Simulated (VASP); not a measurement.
# HgTe (P3_221) in VASP: single point with PBEsol

Aim: the single point of HgTe with PBEsol.

Everything below comes from runs of VASP 6.6.1. Logs are shortened: lines on timing, memory, paths and dates and some standing lists are left out, and cuts for length are marked.

**1. The cell of the first run**

It takes space group P3_221 (No. 154, trigonal). Conventional cell: a = 4.663 Å, b = 4.663 Å, c = 10.408 Å, α = 90.00°, β = 90.00°, γ = 120.00°. Hg (site symmetry 2) has 6 Te at 2.72 to 3.68 Å within 3.7 Å. Within 3.7 Å of Te (site symmetry 2) lie 6 Hg at 2.72 to 3.68 Å.

**2. Single point, PBEsol**

INCAR reads:

```
SYSTEM = HgTe
  PREC = Accurate
  ENCUT = 500
  EDIFF = 1E-6
  ISMEAR = 0
  SIGMA = 0.01
  LREAL = .FALSE.
  LASPH = .TRUE.
  NELM = 120
  ALGO = Normal
  ISIF = 2
  LWAVE = .FALSE.
  LCHARG = .FALSE.
  GGA = PS
  NBANDS = 36
  GGA_COMPAT = .FALSE.
```

KPOINTS reads:

```
regular mesh
0
G
  6 6 2
  0 0 0
```

POSCAR reads:

```
HgTe
1.0
    4.6629300000      0.0000000000      0.0000000000
   -2.3314600000      4.0382100000      0.0000000000
    0.0000000000      0.0000000000     10.4080000000
Hg Te
3 3
Direct
    0.6883200000      0.6883200000      0.0000000000
    0.3116800000      0.0000000000      0.6666666667
    0.0000000000      0.3116800000      0.3333333333
    0.5137200000      0.5137200000      0.5000000000
    0.4862800000      0.0000000000      0.1666666667
    0.0000000000      0.4862800000      0.8333333333
```

Potentials or basis: VASP PAW PBE potentials, release 64 (Hg, Te).

The run is started by

```sh
$ cat potpaw_PBE.64/Hg/POTCAR potpaw_PBE.64/Te/POTCAR > POTCAR
$ mpirun -np 1 vasp_std > vasp.out
```

OUTCAR:

```text
SYSTEM = HgTe
   PREC = Accurate
   ENCUT = 500
   EDIFF = 1E-6
   ISMEAR = 0
   LREAL = .FALSE.
   LASPH = .TRUE.
   NELM = 120
   ISIF = 2
   GGA = PS

 ion  position               nearest neighbor table
   1  0.688  0.688  0.000-   5 2.72   6 2.72   5 3.34   6 3.34   6 3.68   5 3.68
   2  0.312  0.000  0.667-   4 2.72   6 2.72   4 3.34   6 3.34   6 3.68   4 3.68
   3  0.000  0.312  0.333-   5 2.72   4 2.72   5 3.34   4 3.34   4 3.68   5 3.68
   4  0.514  0.514  0.500-   2 2.72   3 2.72   2 3.34   3 3.34   3 3.68   2 3.68
   5  0.486  0.000  0.167-   1 2.72   3 2.72   1 3.34   3 3.34   3 3.68   1 3.68
   6  0.000  0.486  0.833-   2 2.72   1 2.72   2 3.34   1 3.34   1 3.68   2 3.68

  LATTYP: Found a hexagonal cell.
 ALAT       =     4.6629300000
 C/A-ratio  =     2.2320729670

  Lattice vectors:

 A1 = (   4.6629300000,   0.0000000000,   0.0000000000)
 A2 = (  -2.3314600000,   4.0382100000,   0.0000000000)
 A3 = (   0.0000000000,   0.0000000000,  10.4080000000)

Analysis of symmetry for initial positions (statically):
=====================================================================
 Subroutine PRICEL returns:
 Original cell was already a primitive cell.

 Routine SETGRP: Setting up the symmetry group for a
 hexagonal supercell.

 Subroutine GETGRP returns: Found  6 space group operations
 (whereof  2 operations were pure point group operations)
 out of a pool of 24 trial point group operations.

The static configuration has the point symmetry C_2 .
 The point group associated with its full space group is D_3 .

Analysis of symmetry for dynamics (positions and initial velocities):
=====================================================================
 Subroutine PRICEL returns:
 Original cell was already a primitive cell.

 Routine SETGRP: Setting up the symmetry group for a
 hexagonal supercell.

 Subroutine GETGRP returns: Found  6 space group operations
 (whereof  2 operations were pure point group operations)
 out of a pool of 24 trial point group operations.

The dynamic configuration has the point symmetry C_2 .
 The point group associated with its full space group is D_3 .

 Subroutine INISYM returns: Found  6 space group operations
 (whereof  2 operations are pure point group operations),
 and found     1 'primitive' translations

----------------------------------------------------------------------------------------

                                     Primitive cell

  volume of cell :     195.9815

  direct lattice vectors                    reciprocal lattice vectors
     4.662930000  0.000000000  0.000000000     0.214457433  0.123816970  0.000000000
    -2.331460000  4.038210000  0.000000000     0.000000000  0.247634472  0.000000000
     0.000000000  0.000000000 10.408000000     0.000000000  0.000000000  0.096079939

  length of vectors
     4.662930000  4.662922446 10.408000000     0.247634071  0.247634472  0.096079939

  position of ions in fractional coordinates (direct lattice)
     0.688320000  0.688320000  0.000000000
     0.311680000  0.000000000  0.666666667
     0.000000000  0.311680000  0.333333333
     0.513720000  0.513720000  0.500000000
     0.486280000  0.000000000  0.166666667
     0.000000000  0.486280000  0.833333333

  ion indices of the primitive-cell ions
   primitive index   ion index
                 1           1
                 2           2
                 3           3
                 4           4
                 5           5
                 6           6

----------------------------------------------------------------------------------------

 KPOINTS: regular mesh

Automatic generation of k-mesh.
 Grid dimensions read from file:
 generate k-points for:    6    6    2

 Generating k-lattice:

  Cartesian coordinates                     Fractional coordinates (reciprocal lattice)
     0.035742906  0.020636162  0.000000000     0.166666667  0.000000000  0.000000000
     0.000000000  0.041272412  0.000000000     0.000000000  0.166666667  0.000000000
     0.000000000  0.000000000  0.048039969     0.000000000  0.000000000  0.500000000

  Length of vectors
     0.041272345  0.041272412  0.048039969

  Shift w.r.t. Gamma in fractional coordinates (k-lattice)
     0.000000000  0.000000000  0.000000000

 Subroutine IBZKPT returns following result:
 ===========================================

 Found     14 irreducible k-points:

 Following reciprocal coordinates:
            Coordinates               Weight
  0.000000  0.000000  0.000000      1.000000
  0.166667 -0.000000  0.000000      6.000000
  0.333333 -0.000000  0.000000      6.000000
  0.500000 -0.000000  0.000000      3.000000
  0.166667  0.166667  0.000000      6.000000
  0.333333  0.166667  0.000000     12.000000
  0.333333  0.333333  0.000000      2.000000
  0.000000  0.000000  0.500000      1.000000
  0.166667 -0.000000  0.500000      6.000000
  0.333333 -0.000000  0.500000      6.000000
  0.500000 -0.000000  0.500000      3.000000
  0.166667  0.166667  0.500000      6.000000
  0.333333  0.166667  0.500000     12.000000
  0.333333  0.333333  0.500000      2.000000
   k-points           NKPTS =     14   k-points in BZ     NKDIM =     14   number of bands    NBANDS=     36
   number of dos      NEDOS =    301   number of ions     NIONS =      6
   total plane-waves  NPLWV = 103680
   dimension x,y,z NGX =    36 NGY =   36 NGZ =   80
   dimension x,y,z NGXF=    72 NGYF=   72 NGZF=  160
   ions per type =               3   3
   NGX,Y,Z   is equivalent  to a cutoff of  12.83, 12.83, 12.78 a.u.
   NGXF,Y,Z  is equivalent  to a cutoff of  25.67, 25.67, 25.56 a.u.
 SYSTEM =  HgTe
   PREC   = accura    normal or accurate (medium, high low for compatibility)
   ISTART =      0    job   : 0-new  1-cont  2-samecut
   ICHARG =      2    charge: 1-file 2-atom 10-const
   ISPIN  =      1    spin polarized calculation?
   LNONCOLLINEAR =      F non collinear calculations
   LSORBIT =      F    spin-orbit coupling
   LASPH  =      T    aspherical Exc in radial PAW
   ENCUT  =  500.0 eV  36.75 Ry    6.06 a.u.   8.50  8.50 18.98*2*pi/ulx,y,z
   NELM   =    120;   NELMIN=  2; NELMDL= -5     # of ELM steps
   EDIFF  = 0.1E-05   stopping-criterion for ELM
   LREAL  =      F    real-space projection
   EDIFFG = 0.1E-04   stopping-criterion for IOM
   NSW    =      0    number of steps for IOM
   IBRION =     -1    ionic relax: 0-MD 1-quasi-New 2-CG
   NFREE  =      0    steps in history (QN), initial steepest desc. (CG)
   ISIF   =      2    stress and relaxation
   ISYM   =      2    0-nonsym 1-usesym 2-fastsym
   POTIM  = 0.5000    time-step for ionic-motion
   TEBEG  =    0.0;   TEEND  =   0.0 temperature during run
   PSTRESS=    0.0 pullay stress
   NELECT =      54.0000    total number of electrons
   NUPDOWN=      -1.0000    fix difference up-down
   EMIN   =  10.00;   EMAX   =-10.00  energy-range for DOS
   EFERMI =   0.00;   METHOD = LEGACY
   ISMEAR =     0;   SIGMA  =   0.01  broadening in eV -4-tet -1-fermi 0-gaus
   EFERMI_NEDOS =   21; number of points for ismear=-14 and -15
   IALGO  =     38    algorithm
   IMIX   =      4    mixing-type and parameters
     AMIX     =   0.40;   BMIX     =  1.00
     AMIX_MAG =   1.60;   BMIX_MAG =  1.00
  volume/ion in A,a.u.               =      32.66       220.42
  Fermi-wavevector in a.u.,A,eV,Ry     =   1.065290  2.013106 15.440465  1.134842
  Thomas-Fermi vector in A             =   2.200836
   LORBIT       =      0    0 simple, 1 ext, 2 COOP (PROOUT), +10 PAW based schemes
   GGA     = PS    functional components
   LHFCALC =     F    Hartree Fock is set to
   AEXX    =    0.0000 exact exchange contribution
   IVDW    =     0    specifies the selected vdW correction
   LEPSILON=     F    determine dielectric tensor
   LRPA    =     F    only Hartree local field effects (RPA)
 non-spin polarized calculation
 Gauss-broadening in eV      SIGMA  =   0.01
  energy-cutoff  :      500.00
  volume of cell :      195.98
 maximum number of plane-waves:      5018
 NGX is ok and might be reduce to    36
   NGX = 17   NGY = 17   NGZ = 37

 number of electron      53.9999999 magnetization

 Free energy of the ion-electron system (eV)
  ---------------------------------------------------
  ext. energy  EPLUGINS =         0.00000000
  ---------------------------------------------------
  free energy    TOTEN  =       -12.75334933 eV

  energy without entropy =      -12.75334933  energy(sigma->0) =      -12.75334933

 E-fermi :   3.1709     XC(G=0):  -9.2780

 val. band max:        3.0767779755   @ k =   0.0000   0.0000   0.5000
 cond. band min:       3.7109916216   @ k =   0.0000   0.0000   0.0000
 fundamental gap:      0.6342136461
 Fermi energy:         3.1709394217

 k-point     1 :       0.0000    0.0000    0.0000
  band No.  band energies     occupation
      1      -8.8220      2.00000
      2      -7.9672      2.00000
      3      -7.9672      2.00000
      4      -4.1903      2.00000
      5      -4.1903      2.00000
      6      -3.9235      2.00000
[... 28 lines left out ...]
     35       7.5413      0.00000
     36       8.2628      0.00000

 k-point     2 :       0.1667   -0.0000    0.0000
  band No.  band energies     occupation
      1      -8.6954      2.00000
      2      -7.9494      2.00000
      3      -7.9141      2.00000
      4      -4.2196      2.00000
      5      -4.2036      2.00000
      6      -3.8936      2.00000
[... 28 lines left out ...]
     35       7.7630      0.00000
     36       8.2671      0.00000

 k-point     3 :       0.3333   -0.0000    0.0000
  band No.  band energies     occupation
      1      -8.3958      2.00000
      2      -7.9381      2.00000
      3      -7.8034      2.00000
      4      -4.2134      2.00000
      5      -4.1761      2.00000
      6      -3.8912      2.00000
[... 28 lines left out ...]
     35       8.5564      0.00000
     36       8.9918      0.00000
[... 352 lines left out ...]
 k-point    13 :       0.3333    0.1667    0.5000
  band No.  band energies     occupation
      1      -8.1477      2.00000
      2      -8.0505      2.00000
      3      -7.7120      2.00000
      4      -4.4482      2.00000
      5      -3.8600      2.00000
      6      -3.8100      2.00000
[... 28 lines left out ...]
     35       8.5366      0.00000
     36       9.1883      0.00000

 k-point    14 :       0.3333    0.3333    0.5000
  band No.  band energies     occupation
      1      -8.0224      2.00000
      2      -8.0224      2.00000
      3      -7.7541      2.00000
      4      -4.4389      2.00000
      5      -3.7988      2.00000
      6      -3.7988      2.00000
[... 28 lines left out ...]
     35       8.9241      0.00000
     36       8.9241      0.00000

------------------------ aborting loop because EDIFF is reached ----------------------------------------

  FORCE on cell =-STRESS in cart. coord.  units (eV):
  Direction    XX          YY          ZZ          XY          YZ          ZX
  --------------------------------------------------------------------------------------
  -------------------------------------------------------------------------------------
  Total       -1.7657499     -1.7657447     -2.0216749     -0.0000022      0.0000000      0.0000000
  in kB      -14.4352624    -14.4352206    -16.5274873     -0.0000179      0.0000000      0.0000000
  external PRESSURE =     -15.1326568 kB  Pullay stress =       0.0000000 kB

 VOLUME and BASIS-vectors are now :
 -----------------------------------------------------------------------------
  energy-cutoff  :      500.00
  volume of cell :      195.98
      direct lattice vectors                 reciprocal lattice vectors
     4.662930000  0.000000000  0.000000000     0.214457433  0.123816970  0.000000000
    -2.331460000  4.038210000  0.000000000     0.000000000  0.247634472  0.000000000
     0.000000000  0.000000000 10.408000000     0.000000000  0.000000000  0.096079939

 POSITION                                       TOTAL-FORCE (eV/Angst)
 -----------------------------------------------------------------------------------
      1.60480      2.77958      0.00000        -0.018994     -0.032898      0.000000
      1.45334      0.00000      6.93867         0.037988      0.000000     -0.000000
     -0.72667      1.25863      3.46933        -0.018994      0.032898      0.000000
      1.19772      2.07451      5.20400         0.007881      0.013650     -0.000000
      2.26749      0.00000      1.73467        -0.015762      0.000000     -0.000000
     -1.13374      1.96370      8.67333         0.007881     -0.013650     -0.000000
 -----------------------------------------------------------------------------------
    total drift:                                0.000018     -0.000013      0.000000

  FREE ENERGIE OF THE ION-ELECTRON SYSTEM (eV)
  ---------------------------------------------------
  free  energy   TOTEN  =       -12.7533493348 eV

  energy  without entropy=      -12.7533493348  energy(sigma->0) =      -12.75334933
```

Run time: 2 min. Hardware: 1 thread of Intel Xeon (Emerald Rapids), shared host; peak memory 0.34 GiB.

What came out:

* Free energy: -12.7533 eV
* Pressure: -1.5 GPa
* Largest force: 0.038 eV/Å
* Band gap on the k mesh: 0.63 eV (least direct gap 0.81 eV)

Forces in eV/Å, atoms in the order of the input:
```
Hg  -0.019 -0.033  0.000
Hg   0.038  0.000  0.000
Hg  -0.019  0.033  0.000
Te   0.008  0.014  0.000
Te  -0.016  0.000  0.000
Te   0.008 -0.014  0.000
```

Stress tensor (GPa, compression positive):
```
-1.44  0.00  0.00
 0.00 -1.44  0.00
 0.00  0.00 -1.65
```

Caveat: the PAW data sets were made with another functional, which shifts forces and pressure a little; spin-orbit coupling is left out, which moves the levels of the heavy elements. A k mesh can miss the band edges.
